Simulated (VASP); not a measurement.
# Si8Ni8O (a cell with a defect) in VASP: single point with LDA

Aim: the single point of Si8Ni8O (a cell with a defect) with LDA.

Everything below comes from runs of VASP 6.6.1. Logs are shortened: lines on timing, memory, paths and dates and some standing lists are left out, and cuts for length are marked.

### 1 The cell of the first run

The cell holds a defect, 17 atoms: a = 6.549 Å, b = 7.599 Å, c = 6.160 Å, α = 55.66°, β = 73.38°, γ = 50.96°.

### 2 Single point, LDA

The input, INCAR:

```
SYSTEM = Si8Ni8O
PREC = Accurate
ENCUT = 520
EDIFF = 1E-6
ISMEAR = 1
SIGMA = 0.1
LREAL = .FALSE.
LASPH = .TRUE.
NELM = 120
ALGO = Normal
ISIF = 2
LWAVE = .FALSE.
LCHARG = .FALSE.
NBANDS = 73
GGA_COMPAT = .FALSE.
```

The input, KPOINTS:

```
Automatic mesh
0
G
  4 4 4
  0 0 0
```

The input, POSCAR:

```
Si8Ni8O
1.0
    0.0000000000      3.3970617500      5.5985038700
    5.1384089300      0.0000000000      5.5985038700
    5.1384089300      3.3970617500      0.0000000000
Si Ni O
8 8 1
Direct
    0.2566776000      0.3096828500      0.4897603300
    0.7460563200      0.8405275600      1.0004222400
    0.2293414800      0.1831096100     -0.0023216100
    0.7487261700      0.6636285500      0.5171731200
    0.1723288200      0.7511113500      0.5741647400
    0.6198771400      0.2718508900      0.1266058400
    0.3317080500      0.7589472300      0.9179844300
    0.8284762100      0.2621914800      0.4147823500
    0.1842432500      0.4980879000      0.0221052900
    0.7244002000      0.9579098800      0.5622109900
    0.2918249000      0.0199030000      0.4546031800
    0.7793034500      0.5242505600      0.9672224600
    0.0685332900      0.7291774500      0.2689462900
    0.4775808500      0.3202028400      0.6778115500
    0.4768567100      0.7238390100      0.2695635800
    0.9915256500      0.2127381800      0.7550205700
    0.7679425100      0.0942171600      0.9785000900
```

Potentials or basis: VASP PAW LDA potentials, release 64 (Si, Ni, O).

The run is started by

```
cat potpaw_LDA.64/Si/POTCAR potpaw_LDA.64/Ni/POTCAR potpaw_LDA.64/O/POTCAR > POTCAR
mpirun -np 1 vasp_std > vasp.out
```

OUTCAR:

```text
SYSTEM = Si8Ni8O
   PREC = Accurate
   ENCUT = 520
   EDIFF = 1E-6
   ISMEAR = 1
   LREAL = .FALSE.
   LASPH = .TRUE.
   NELM = 120
   ISIF = 2

 ion  position               nearest neighbor table
   1  0.257  0.310  0.490-  14 2.16  13 2.16  11 2.20  16 2.20   9 2.42  10 2.42   3 2.69   4 2.69
                             6 2.75
   2  0.746  0.841  0.000-  17 1.95  15 2.30   9 2.33  10 2.33  12 2.39  13 2.47  14 2.47   3 2.67
                             4 2.67
   3  0.229  0.183  0.998-  16 2.28   9 2.31  15 2.33  12 2.36  14 2.37  11 2.39   2 2.67   1 2.69
                             8 3.12
   4  0.749  0.664  0.517-  16 2.29  10 2.31  15 2.33  12 2.36  13 2.37  11 2.39   2 2.67   1 2.69
                             7 3.12
   5  0.172  0.751  0.574-  13 2.29  14 2.29  10 2.29   9 2.29  11 2.31  15 2.31   7 2.66   8 2.66

   6  0.620  0.272  0.127-  17 1.68  10 2.27   9 2.27  12 2.35   7 2.48   8 2.48   1 2.75  16 2.82
                            13 2.92  14 2.92
   7  0.332  0.759  0.918-  12 2.28  13 2.35  11 2.35  16 2.36  15 2.42   9 2.43   6 2.48   5 2.66
                             4 3.12
   8  0.828  0.262  0.415-  12 2.28  14 2.35  11 2.35  16 2.36  15 2.42  10 2.43   6 2.48   5 2.66
                             3 3.12
   9  0.184  0.498  0.022-   6 2.27   5 2.29   3 2.31   2 2.33   1 2.42   7 2.43  13 2.58  12 2.64
                            14 2.77  11 2.78
  10  0.724  0.958  0.562-   6 2.27   5 2.29   4 2.31   2 2.33   1 2.42   8 2.43  14 2.58  12 2.64
                            13 2.76  11 2.78
  11  0.292  0.020  0.455-   1 2.20   5 2.31   8 2.35   7 2.35   4 2.39   3 2.39  15 2.55  16 2.60
                             9 2.78  10 2.78
  12  0.779  0.524  0.967-   8 2.28   7 2.28   6 2.35   3 2.36   4 2.36   2 2.39   9 2.64  10 2.64
                            15 2.64  16 2.75
  13  0.069  0.729  0.269-  17 2.08   1 2.16   5 2.29   7 2.35   4 2.37   2 2.47   9 2.58  15 2.65
                            10 2.76  14 2.78   6 2.92  16 3.04
  14  0.478  0.320  0.678-  17 2.08   1 2.16   5 2.29   8 2.35   3 2.37   2 2.47  10 2.58  15 2.65
                             9 2.77  13 2.78   6 2.92  16 3.04
  15  0.477  0.724  0.270-   2 2.30   5 2.31   4 2.33   3 2.33   7 2.42   8 2.42  11 2.55  12 2.64
                            14 2.65  13 2.65
  16  0.992  0.213  0.755-  17 1.99   1 2.20   3 2.28   4 2.29   7 2.36   8 2.36  11 2.60  12 2.75
                             6 2.82  13 3.04  14 3.04
  17  0.768  0.094  0.979-   6 1.68   2 1.95  16 1.99  13 2.08  14 2.08

  LATTYP: Found a face centered orthorhombic cell.
 ALAT       =     6.7941235000
 B/A-ratio  =     1.5126039231
 C/A-ratio  =     1.6480430095

  Lattice vectors:

 A1 = (   5.1384089300,   0.0000000000,  -5.5985038700)
 A2 = (   0.0000000000,   3.3970617500,  -5.5985038700)
 A3 = (   5.1384089300,   3.3970617500,   0.0000000000)

Analysis of symmetry for initial positions (statically):
=====================================================================
 Subroutine PRICEL returns:
 Original cell was already a primitive cell.

 Routine SETGRP: Setting up the symmetry group for a
 face centered orthorhombic supercell.

 Subroutine GETGRP returns: Found  1 space group operations
 (whereof  1 operations were pure point group operations)
 out of a pool of  8 trial point group operations.

The static configuration has the point symmetry C_1 .

Analysis of symmetry for dynamics (positions and initial velocities):
=====================================================================
 Subroutine PRICEL returns:
 Original cell was already a primitive cell.

 Routine SETGRP: Setting up the symmetry group for a
 face centered orthorhombic supercell.

 Subroutine GETGRP returns: Found  1 space group operations
 (whereof  1 operations were pure point group operations)
 out of a pool of  8 trial point group operations.

The dynamic configuration has the point symmetry C_1 .

 Subroutine INISYM returns: Found  1 space group operations
 (whereof  1 operations are pure point group operations),
 and found     1 'primitive' translations

----------------------------------------------------------------------------------------

                                     Primitive cell

  volume of cell :     195.4493

  direct lattice vectors                    reciprocal lattice vectors
     0.000000000  3.397061750  5.598503870    -0.097306385  0.147186020  0.089309575
     5.138408930  0.000000000  5.598503870     0.097306385 -0.147186020  0.089309575
     5.138408930  3.397061750  0.000000000     0.097306385  0.147186020 -0.089309575

  length of vectors
     6.548532211  7.599111258  6.159811269     0.197758584  0.197758584  0.197758584

  position of ions in fractional coordinates (direct lattice)
     0.256677600  0.309682850  0.489760330
     0.746056320  0.840527560  0.000422240
     0.229341480  0.183109610  0.997678390
     0.748726170  0.663628550  0.517173120
     0.172328820  0.751111350  0.574164740
     0.619877140  0.271850890  0.126605840
[... 9 lines left out ...]
     0.991525650  0.212738180  0.755020570
     0.767942510  0.094217160  0.978500090

  ion indices of the primitive-cell ions
   primitive index   ion index
                 1           1
                 2           2
                 3           3
                 4           4
                 5           5
                 6           6
[... 9 lines left out ...]
                16          16
                17          17

----------------------------------------------------------------------------------------

 KPOINTS: Automatic mesh

Automatic generation of k-mesh.
 Grid dimensions read from file:
 generate k-points for:    4    4    4

 Generating k-lattice:

  Cartesian coordinates                     Fractional coordinates (reciprocal lattice)
    -0.024326596  0.036796505  0.022327394     0.250000000  0.000000000  0.000000000
     0.024326596 -0.036796505  0.022327394     0.000000000  0.250000000  0.000000000
     0.024326596  0.036796505 -0.022327394     0.000000000  0.000000000  0.250000000

  Length of vectors
     0.049439646  0.049439646  0.049439646

  Shift w.r.t. Gamma in fractional coordinates (k-lattice)
     0.000000000  0.000000000  0.000000000

 Subroutine IBZKPT returns following result:
 ===========================================

 Found     36 irreducible k-points:

 Following reciprocal coordinates:
            Coordinates               Weight
  0.000000  0.000000  0.000000      1.000000
  0.250000  0.000000  0.000000      2.000000
  0.000000  0.000000  0.250000      2.000000
 -0.250000 -0.250000 -0.250000      2.000000
  0.000000  0.250000  0.000000      2.000000
  0.500000  0.000000  0.000000      1.000000
[... 16 lines left out ...]
 -0.250000  0.000000  0.250000      2.000000
  0.250000  0.500000  0.250000      2.000000
 [... further k-points ...]
   k-points           NKPTS =     36   k-points in BZ     NKDIM =     36   number of bands    NBANDS=     73
   number of dos      NEDOS =    301   number of ions     NIONS =     17
   total plane-waves  NPLWV = 144000
   dimension x,y,z NGX =    50 NGY =   60 NGZ =   48
   dimension x,y,z NGXF=   100 NGYF=  120 NGZF=   96
   ions per type =               8   8   1
   NGX,Y,Z   is equivalent  to a cutoff of  12.69, 13.13, 12.95 a.u.
   NGXF,Y,Z  is equivalent  to a cutoff of  25.39, 26.25, 25.91 a.u.
 SYSTEM =  Si8Ni8O
   PREC   = accura    normal or accurate (medium, high low for compatibility)
   ISTART =      0    job   : 0-new  1-cont  2-samecut
   ICHARG =      2    charge: 1-file 2-atom 10-const
   ISPIN  =      1    spin polarized calculation?
   LNONCOLLINEAR =      F non collinear calculations
   LSORBIT =      F    spin-orbit coupling
   LASPH  =      T    aspherical Exc in radial PAW
   ENCUT  =  520.0 eV  38.22 Ry    6.18 a.u.  12.18 14.13 11.45*2*pi/ulx,y,z
   NELM   =    120;   NELMIN=  2; NELMDL= -5     # of ELM steps
   EDIFF  = 0.1E-05   stopping-criterion for ELM
   LREAL  =      F    real-space projection
   EDIFFG = 0.1E-04   stopping-criterion for IOM
   NSW    =      0    number of steps for IOM
   IBRION =     -1    ionic relax: 0-MD 1-quasi-New 2-CG
   NFREE  =      0    steps in history (QN), initial steepest desc. (CG)
   ISIF   =      2    stress and relaxation
   ISYM   =      2    0-nonsym 1-usesym 2-fastsym
   POTIM  = 0.5000    time-step for ionic-motion
   TEBEG  =    0.0;   TEEND  =   0.0 temperature during run
   PSTRESS=    0.0 pullay stress
   NELECT =     118.0000    total number of electrons
   NUPDOWN=      -1.0000    fix difference up-down
   EMIN   =  10.00;   EMAX   =-10.00  energy-range for DOS
   EFERMI =   0.00;   METHOD = LEGACY
   ISMEAR =     1;   SIGMA  =   0.10  broadening in eV -4-tet -1-fermi 0-gaus
   EFERMI_NEDOS =   21; number of points for ismear=-14 and -15
   IALGO  =     38    algorithm
   IMIX   =      4    mixing-type and parameters
     AMIX     =   0.40;   BMIX     =  1.00
     AMIX_MAG =   1.60;   BMIX_MAG =  1.00
  volume/ion in A,a.u.               =      11.50        77.59
  Fermi-wavevector in a.u.,A,eV,Ry     =   1.383643  2.614707 26.047928  1.914469
  Thomas-Fermi vector in A             =   2.508222
   LORBIT       =      0    0 simple, 1 ext, 2 COOP (PROOUT), +10 PAW based schemes
   GGA     = CA    functional components
   LHFCALC =     F    Hartree Fock is set to
   AEXX    =    0.0000 exact exchange contribution
   IVDW    =     0    specifies the selected vdW correction
   LEPSILON=     F    determine dielectric tensor
   LRPA    =     F    only Hartree local field effects (RPA)
 non-spin polarized calculation
 Methfessel and Paxton  Order N= 1 SIGMA  =   0.10
  energy-cutoff  :      520.00
  volume of cell :      195.45
 maximum number of plane-waves:      5282
 NGX is ok and might be reduce to    50
   NGX = 25   NGY = 29   NGZ = 23

 number of electron     118.0000000 magnetization

 Free energy of the ion-electron system (eV)
  ---------------------------------------------------
  ext. energy  EPLUGINS =         0.00000000
  ---------------------------------------------------
  free energy    TOTEN  =      -115.87146086 eV

  energy without entropy =     -115.87291877  energy(sigma->0) =     -115.87194683

 E-fermi :  10.5771     XC(G=0): -12.5346

 val. band max:       10.5283773946   @ k =   0.0000   0.5000   0.0000
 cond. band min:      10.5843140806   @ k =   0.5000   0.0000   0.2500
 fundamental gap:      0.0559366860
 Fermi energy:        10.5771326770

 k-point     1 :       0.0000    0.0000    0.0000
  band No.  band energies     occupation
      1     -10.8222      2.00000
      2      -2.1911      2.00000
      3      -0.2848      2.00000
      4       1.0431      2.00000
      5       1.5169      2.00000
      6       1.7143      2.00000
[... 63 lines left out ...]
     70      14.3332      0.00000
     71      14.3968      0.00000

 k-point     2 :       0.2500    0.0000    0.0000
  band No.  band energies     occupation
      1     -10.8191      2.00000
      2      -1.9213      2.00000
      3      -0.4632      2.00000
      4       0.3964      2.00000
      5       0.7408      2.00000
      6       1.5225      2.00000
[... 63 lines left out ...]
     70      14.2802      0.00000
     71      14.7395      0.00000

 k-point     3 :       0.0000    0.0000    0.2500
  band No.  band energies     occupation
      1     -10.8191      2.00000
      2      -1.9213      2.00000
      3      -0.4632      2.00000
      4       0.3962      2.00000
      5       0.7409      2.00000
      6       1.5226      2.00000
[... 1543 lines left out ...]
     70      13.9462      0.00000
     71      14.3138      0.00000

 k-point    24 :       0.2500    0.5000    0.2500
  band No.  band energies     occupation
      1     -10.8175      2.00000
      2      -1.8837      2.00000
      3      -0.2445      2.00000
      4       0.3049      2.00000
      5       0.8591      2.00000
      6       0.8899      2.00000
[... 63 lines left out ...]
     70      14.0775      0.00000
     71      14.1801      0.00000

 [... further k-points ...]

 [bands above 71 left out]

------------------------ aborting loop because EDIFF is reached ----------------------------------------

  FORCE on cell =-STRESS in cart. coord.  units (eV):
  Direction    XX          YY          ZZ          XY          YZ          ZX
  --------------------------------------------------------------------------------------
  -------------------------------------------------------------------------------------
  Total       -2.0841584      2.0620645     -3.6447662      0.0010365      0.0010362     -1.4993251
  in kB      -17.0846948     16.9035819    -29.8776320      0.0084967      0.0084940    -12.2905782
  external PRESSURE =     -10.0195816 kB  Pullay stress =       0.0000000 kB

 VOLUME and BASIS-vectors are now :
 -----------------------------------------------------------------------------
  energy-cutoff  :      520.00
  volume of cell :      195.45
      direct lattice vectors                 reciprocal lattice vectors
     0.000000000  3.397061750  5.598503870    -0.097306385  0.147186020  0.089309575
     5.138408930  0.000000000  5.598503870     0.097306385 -0.147186020  0.089309575
     5.138408930  3.397061750  0.000000000     0.097306385  0.147186020 -0.089309575

 POSITION                                       TOTAL-FORCE (eV/Angst)
 -----------------------------------------------------------------------------------
      4.10787      2.53570      3.17077        -0.035984      0.000846      0.018562
      4.32114      2.53583      8.88250        -0.110435     -0.001061      0.087651
      6.06737      4.16826      2.30911         0.138408     -0.028376      0.006600
      6.06744      4.30034      7.90707         0.138320      0.029028      0.007390
      6.80981      2.53588      5.16988        -0.203031     -0.000375     -0.060124
      2.04743      2.53585      4.99234        -0.188833      0.000785     -0.052393
[... 9 lines left out ...]
      4.97274      5.93313      6.74208        -0.020155     -0.000539     -0.032475
      5.51206      5.93277      4.82680        -0.066440     -0.000197      0.096531
 -----------------------------------------------------------------------------------
    total drift:                               -0.000022      0.000318      0.000487

  FREE ENERGIE OF THE ION-ELECTRON SYSTEM (eV)
  ---------------------------------------------------
  free  energy   TOTEN  =      -115.8714608646 eV

  energy  without entropy=     -115.8729187668  energy(sigma->0) =     -115.87194683
```

Wall time 36 min (1 thread of Intel Xeon 8259CL, shared host); peak memory 0.54 GiB.

What came out:

| Quantity | Value |
| --- | --- |
| Free energy | -115.8715 eV |
| Pressure | -1.0 GPa |
| Largest force | 0.212 eV/Å |
| Band gap on the k mesh | zero (bands 59 and 60 overlap by 0.36 eV) |

Forces on the atoms (eV/Å):
```
Si  -0.036  0.001  0.019
Si  -0.110 -0.001  0.088
Si   0.138 -0.028  0.007
Si   0.138  0.029  0.007
Si  -0.203  0.000 -0.060
Si  -0.189  0.001 -0.052
Si   0.135  0.029  0.011
Si   0.134 -0.029  0.011
Ni   0.011  0.023  0.075
Ni   0.012 -0.023  0.076
Ni   0.054  0.000 -0.096
Ni   0.055 -0.001 -0.064
Ni  -0.058 -0.069 -0.071
Ni  -0.056  0.070 -0.073
Ni   0.062  0.000  0.058
Ni  -0.020 -0.001 -0.032
O   -0.066  0.000  0.097
```

Caveat: the run has no spin polarisation. With open d or f shells a metallic result of LDA can be an artefact of self-interaction; +U or a hybrid may open a gap.
